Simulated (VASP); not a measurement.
# AcAs (P6_3mc) in VASP: single point with PBEsol

Aim: the single point of AcAs with PBEsol.

All numbers are computed with VASP 6.6.1; they aren't measurements. Logs are shortened: lines on timing, memory, paths and dates and some standing lists are left out, and cuts for length are marked.

**1. The cell of the first run**

It takes space group P6_3mc (No. 186, hexagonal). The conventional cell has a = 5.061 Å, b = 5.061 Å, c = 8.289 Å, α = 90.00°, β = 90.00°, γ = 120.00°. Within 4.1 Å of Ac (site symmetry 3m) lie 4 As at 3.10 to 3.11 Å. Within 4.1 Å of As (site symmetry 3m) lie 4 Ac at 3.10 to 3.11 Å.

**2. Single point, PBEsol**

The input, INCAR:

```
SYSTEM = AcAs
PREC = Accurate ; ENCUT = 520
EDIFF = 1E-7 ; ISMEAR = 0
SIGMA = 0.05 ; LREAL = .FALSE.
LASPH = .TRUE. ; NELM = 100
ALGO = Normal ; ISIF = 2
LWAVE = .FALSE. ; LCHARG = .FALSE.
GGA = PS ; NBANDS = 24
```

The input, KPOINTS:

```
Automatic mesh
0
G
  4 4 2
  0 0 0
```

The input, POSCAR:

```
AcAs
1.0
    5.0609480272      0.0000000000      0.0000000000
   -2.5304740137      4.3829095589      0.0000000000
    0.0000000000      0.0000000000      8.2886643772
Ac As
2 2
Direct
    0.6666666667      0.3333333333      0.0000000000
    0.3333333333      0.6666666667      0.5000000000
    0.6666666667      0.3333333333      0.6252000000
    0.3333333333      0.6666666667      0.1252000000
```

Potentials or basis: VASP PAW PBE potentials, release 64 (Ac, As).

Started as:

```sh
$ cat potpaw_PBE.64/Ac/POTCAR potpaw_PBE.64/As/POTCAR > POTCAR
$ mpirun -np 1 vasp_std > vasp.out
```

OUTCAR:

```text
SYSTEM = AcAs
   PREC = Accurate
   ENCUT = 520
   EDIFF = 1E-7
   ISMEAR = 0
   LREAL = .FALSE.
   LASPH = .TRUE.
   NELM = 100
   ISIF = 2
   GGA = PS

 ion  position               nearest neighbor table
   1  0.667  0.333  0.000-   4 3.10   4 3.10   4 3.10   3 3.11
   2  0.333  0.667  0.500-   3 3.10   3 3.10   3 3.10   4 3.11
   3  0.667  0.333  0.625-   2 3.10   2 3.10   2 3.10   1 3.11
   4  0.333  0.667  0.125-   1 3.10   1 3.10   1 3.10   2 3.11

  LATTYP: Found a hexagonal cell.
 ALAT       =     5.0609480272
 C/A-ratio  =     1.6377691161

  Lattice vectors:

 A1 = (   5.0609480272,   0.0000000000,   0.0000000000)
 A2 = (  -2.5304740137,   4.3829095589,   0.0000000000)
 A3 = (   0.0000000000,   0.0000000000,   8.2886643772)

Analysis of symmetry for initial positions (statically):
=====================================================================
 Subroutine PRICEL returns:
 Original cell was already a primitive cell.

 Routine SETGRP: Setting up the symmetry group for a
 hexagonal supercell.

 Subroutine GETGRP returns: Found 12 space group operations
 (whereof  6 operations were pure point group operations)
 out of a pool of 24 trial point group operations.

The static configuration has the point symmetry C_3v.
 The point group associated with its full space group is C_6v.

Analysis of symmetry for dynamics (positions and initial velocities):
=====================================================================
 Subroutine PRICEL returns:
 Original cell was already a primitive cell.

 Routine SETGRP: Setting up the symmetry group for a
 hexagonal supercell.

 Subroutine GETGRP returns: Found 12 space group operations
 (whereof  6 operations were pure point group operations)
 out of a pool of 24 trial point group operations.

The dynamic configuration has the point symmetry C_3v.
 The point group associated with its full space group is C_6v.

 Subroutine INISYM returns: Found 12 space group operations
 (whereof  6 operations are pure point group operations),
 and found     1 'primitive' translations

----------------------------------------------------------------------------------------

                                     Primitive cell

  volume of cell :     183.8565

  direct lattice vectors                    reciprocal lattice vectors
     5.060948027  0.000000000  0.000000000     0.197591438  0.114079470  0.000000000
    -2.530474014  4.382909559  0.000000000     0.000000000  0.228158940  0.000000000
     0.000000000  0.000000000  8.288664377     0.000000000  0.000000000  0.120646699

  length of vectors
     5.060948027  5.060948027  8.288664377     0.228158940  0.228158940  0.120646699

  position of ions in fractional coordinates (direct lattice)
     0.666666667  0.333333333  0.000000000
     0.333333333  0.666666667  0.500000000
     0.666666667  0.333333333  0.625200000
     0.333333333  0.666666667  0.125200000

  ion indices of the primitive-cell ions
   primitive index   ion index
                 1           1
                 2           2
                 3           3
                 4           4

----------------------------------------------------------------------------------------

 KPOINTS: Automatic mesh

Automatic generation of k-mesh.
 Grid dimensions read from file:
 generate k-points for:    4    4    2

 Generating k-lattice:

  Cartesian coordinates                     Fractional coordinates (reciprocal lattice)
     0.049397860  0.028519868  0.000000000     0.250000000  0.000000000  0.000000000
     0.000000000  0.057039735  0.000000000     0.000000000  0.250000000  0.000000000
     0.000000000  0.000000000  0.060323350     0.000000000  0.000000000  0.500000000

  Length of vectors
     0.057039735  0.057039735  0.060323350

  Shift w.r.t. Gamma in fractional coordinates (k-lattice)
     0.000000000  0.000000000  0.000000000

 Subroutine IBZKPT returns following result:
 ===========================================

 Found      8 irreducible k-points:

 Following reciprocal coordinates:
            Coordinates               Weight
  0.000000  0.000000  0.000000      1.000000
  0.250000 -0.000000  0.000000      6.000000
  0.500000 -0.000000  0.000000      3.000000
  0.250000  0.250000  0.000000      6.000000
  0.000000  0.000000  0.500000      1.000000
  0.250000 -0.000000  0.500000      6.000000
  0.500000 -0.000000  0.500000      3.000000
  0.250000  0.250000  0.500000      6.000000
   k-points           NKPTS =      8   k-points in BZ     NKDIM =      8   number of bands    NBANDS=     24
   number of dos      NEDOS =    301   number of ions     NIONS =      4
   total plane-waves  NPLWV = 102400
   dimension x,y,z NGX =    40 NGY =   40 NGZ =   64
   dimension x,y,z NGXF=    80 NGYF=   80 NGZF=  128
   ions per type =               2   2
   NGX,Y,Z   is equivalent  to a cutoff of  13.14, 13.14, 12.84 a.u.
   NGXF,Y,Z  is equivalent  to a cutoff of  26.28, 26.28, 25.67 a.u.
 SYSTEM =  AcAs
   PREC   = accura    normal or accurate (medium, high low for compatibility)
   ISTART =      0    job   : 0-new  1-cont  2-samecut
   ICHARG =      2    charge: 1-file 2-atom 10-const
   ISPIN  =      1    spin polarized calculation?
   LNONCOLLINEAR =      F non collinear calculations
   LSORBIT =      F    spin-orbit coupling
   LASPH  =      T    aspherical Exc in radial PAW
   ENCUT  =  520.0 eV  38.22 Ry    6.18 a.u.   9.41  9.41 15.41*2*pi/ulx,y,z
   NELM   =    100;   NELMIN=  2; NELMDL= -5     # of ELM steps
   EDIFF  = 0.1E-06   stopping-criterion for ELM
   LREAL  =      F    real-space projection
   EDIFFG = 0.1E-05   stopping-criterion for IOM
   NSW    =      0    number of steps for IOM
   IBRION =     -1    ionic relax: 0-MD 1-quasi-New 2-CG
   NFREE  =      0    steps in history (QN), initial steepest desc. (CG)
   ISIF   =      2    stress and relaxation
   ISYM   =      2    0-nonsym 1-usesym 2-fastsym
   POTIM  = 0.5000    time-step for ionic-motion
   TEBEG  =    0.0;   TEEND  =   0.0 temperature during run
   PSTRESS=    0.0 pullay stress
   NELECT =      32.0000    total number of electrons
   NUPDOWN=      -1.0000    fix difference up-down
   EMIN   =  10.00;   EMAX   =-10.00  energy-range for DOS
[... 5 lines left out ...]
     AMIX     =   0.40;   BMIX     =  1.00
     AMIX_MAG =   1.60;   BMIX_MAG =  1.00
  volume/ion in A,a.u.               =      45.96       310.18
  Fermi-wavevector in a.u.,A,eV,Ry     =   0.914040  1.727285 11.367246  0.835469
  Thomas-Fermi vector in A             =   2.038621
   LORBIT       =      0    0 simple, 1 ext, 2 COOP (PROOUT), +10 PAW based schemes
   GGA     = PS    functional components
   LHFCALC =     F    Hartree Fock is set to
   AEXX    =    0.0000 exact exchange contribution
   IVDW    =     0    specifies the selected vdW correction
   LEPSILON=     F    determine dielectric tensor
   LRPA    =     F    only Hartree local field effects (RPA)
 non-spin polarized calculation
 Gauss-broadening in eV      SIGMA  =   0.05
  energy-cutoff  :      520.00
  volume of cell :      183.86
 maximum number of plane-waves:      4970
 NGX is ok and might be reduce to    40
   NGX = 19   NGY = 19   NGZ = 31

 number of electron      31.9999998 magnetization

 Free energy of the ion-electron system (eV)
  ---------------------------------------------------
  ext. energy  EPLUGINS =         0.00000000
  ---------------------------------------------------
  free energy    TOTEN  =       -22.92554465 eV

  energy without entropy =      -22.92554465  energy(sigma->0) =      -22.92554465

 E-fermi :   2.3967     XC(G=0):  -8.0039

 val. band max:        2.1183244200   @ k =   0.5000  -0.0000   0.0000
 cond. band min:       3.2087972615   @ k =   0.0000   0.0000   0.0000
 fundamental gap:      1.0904728415
 Fermi energy:         2.3966845477

 k-point     1 :       0.0000    0.0000    0.0000
  band No.  band energies     occupation
      1     -32.6643      2.00000
      2     -32.6603      2.00000
      3     -12.5790      2.00000
      4     -12.3496      2.00000
      5     -12.3496      2.00000
      6     -12.3205      2.00000
[... 16 lines left out ...]
     23       5.8346      0.00000
     24       6.1025      0.00000

 k-point     2 :       0.2500   -0.0000    0.0000
  band No.  band energies     occupation
      1     -32.6624      2.00000
      2     -32.6594      2.00000
      3     -12.5634      2.00000
      4     -12.4366      2.00000
      5     -12.4193      2.00000
      6     -12.3715      2.00000
[... 16 lines left out ...]
     23       6.2936      0.00000
     24       6.7326      0.00000

 k-point     3 :       0.5000   -0.0000    0.0000
  band No.  band energies     occupation
      1     -32.6602      2.00000
      2     -32.6589      2.00000
      3     -12.5881      2.00000
      4     -12.5444      2.00000
      5     -12.4301      2.00000
      6     -12.3925      2.00000
[... 16 lines left out ...]
     23       6.1375      0.00000
     24       6.4847      0.00000

 k-point     4 :       0.2500    0.2500    0.0000
  band No.  band energies     occupation
      1     -32.6602      2.00000
      2     -32.6589      2.00000
      3     -12.5648      2.00000
      4     -12.5256      2.00000
      5     -12.4223      2.00000
      6     -12.4205      2.00000
[... 16 lines left out ...]
     23       6.3188      0.00000
     24       6.7688      0.00000

 k-point     5 :       0.0000    0.0000    0.5000
  band No.  band energies     occupation
      1     -32.6623      2.00000
      2     -32.6623      2.00000
      3     -12.4546      2.00000
      4     -12.4546      2.00000
      5     -12.3351      2.00000
      6     -12.3351      2.00000
[... 16 lines left out ...]
     23       6.7014      0.00000
     24       6.7027      0.00000

 k-point     6 :       0.2500   -0.0000    0.5000
  band No.  band energies     occupation
      1     -32.6609      2.00000
      2     -32.6609      2.00000
      3     -12.5083      2.00000
      4     -12.5083      2.00000
      5     -12.3709      2.00000
      6     -12.3709      2.00000
[... 16 lines left out ...]
     23       6.4539      0.00000
     24       6.4539      0.00000

 k-point     7 :       0.5000   -0.0000    0.5000
  band No.  band energies     occupation
      1     -32.6595      2.00000
      2     -32.6595      2.00000
      3     -12.5902      2.00000
      4     -12.5902      2.00000
      5     -12.3729      2.00000
      6     -12.3729      2.00000
[... 16 lines left out ...]
     23       6.3001      0.00000
     24       6.3004      0.00000

 k-point     8 :       0.2500    0.2500    0.5000
  band No.  band energies     occupation
      1     -32.6595      2.00000
      2     -32.6595      2.00000
      3     -12.5700      2.00000
      4     -12.5700      2.00000
      5     -12.4028      2.00000
      6     -12.4028      2.00000
[... 16 lines left out ...]
     23       6.3732      0.00000
     24       6.3732      0.00000

------------------------ aborting loop because EDIFF is reached ----------------------------------------

  FORCE on cell =-STRESS in cart. coord.  units (eV):
  Direction    XX          YY          ZZ          XY          YZ          ZX
  --------------------------------------------------------------------------------------
  -------------------------------------------------------------------------------------
  Total       -3.1739722     -3.1739722     -4.3403189      0.0000000      0.0000000      0.0000000
  in kB      -27.6588912    -27.6588912    -37.8227654      0.0000000      0.0000000      0.0000000
  external PRESSURE =     -31.0468493 kB  Pullay stress =       0.0000000 kB

 VOLUME and BASIS-vectors are now :
 -----------------------------------------------------------------------------
  energy-cutoff  :      520.00
  volume of cell :      183.86
      direct lattice vectors                 reciprocal lattice vectors
     5.060948027  0.000000000  0.000000000     0.197591438  0.114079470  0.000000000
    -2.530474014  4.382909559  0.000000000     0.000000000  0.228158940  0.000000000
     0.000000000  0.000000000  8.288664377     0.000000000  0.000000000  0.120646699

 POSITION                                       TOTAL-FORCE (eV/Angst)
 -----------------------------------------------------------------------------------
      2.53047      1.46097      0.00000         0.000000     -0.000000      0.120830
     -0.00000      2.92194      4.14433        -0.000000      0.000000      0.120830
      2.53047      1.46097      5.18207        -0.000000      0.000000     -0.120830
     -0.00000      2.92194      1.03774         0.000000     -0.000000     -0.120830
 -----------------------------------------------------------------------------------
    total drift:                                0.000000     -0.000000     -0.000208

  FREE ENERGIE OF THE ION-ELECTRON SYSTEM (eV)
  ---------------------------------------------------
  free  energy   TOTEN  =       -22.9255446466 eV

  energy  without entropy=      -22.9255446466  energy(sigma->0) =      -22.92554465
```

Wall time 43 s (1 thread of Intel Xeon Platinum 8375C at 2.90GHz (Ice Lake), shared host); peak memory 0.32 GiB.

Results:

- Free energy: -22.9255 eV
- Pressure: -3.1 GPa
- Largest force: 0.121 eV/Å
- Band gap on the k mesh: 1.09 eV (least direct gap 1.74 eV)

Forces on the atoms (eV/Å):
```
Ac   0.000  0.000  0.121
Ac   0.000  0.000  0.121
As   0.000  0.000 -0.121
As   0.000  0.000 -0.121
```

Stress tensor (GPa, compression positive):
```
-2.77  0.00  0.00
 0.00 -2.77  0.00
 0.00  0.00 -3.78
```

Levels at points of the mesh, in eV from the valence-band top:
```csv
k point,band 14,band 15,band 16,band 17,band 18,band 19
"(0.00, 0.00, 0.00)",-0.97,-0.65,-0.65,1.09,2.49,2.49
"(0.50, 0.00, 0.00)",-0.56,-0.35,0.00,1.77,2.04,2.77
"(0.00, 0.00, 0.50)",-0.84,-0.84,-0.84,2.37,2.37,3.17
"(0.50, 0.00, 0.50)",-0.40,-0.35,-0.35,2.31,2.31,3.15
```

Caveat: the cell stands under tension; the PAW data sets were made with another functional, which shifts forces and pressure a little; spin-orbit coupling is left out, which moves the levels of the heavy elements. A k mesh can miss the band edges.
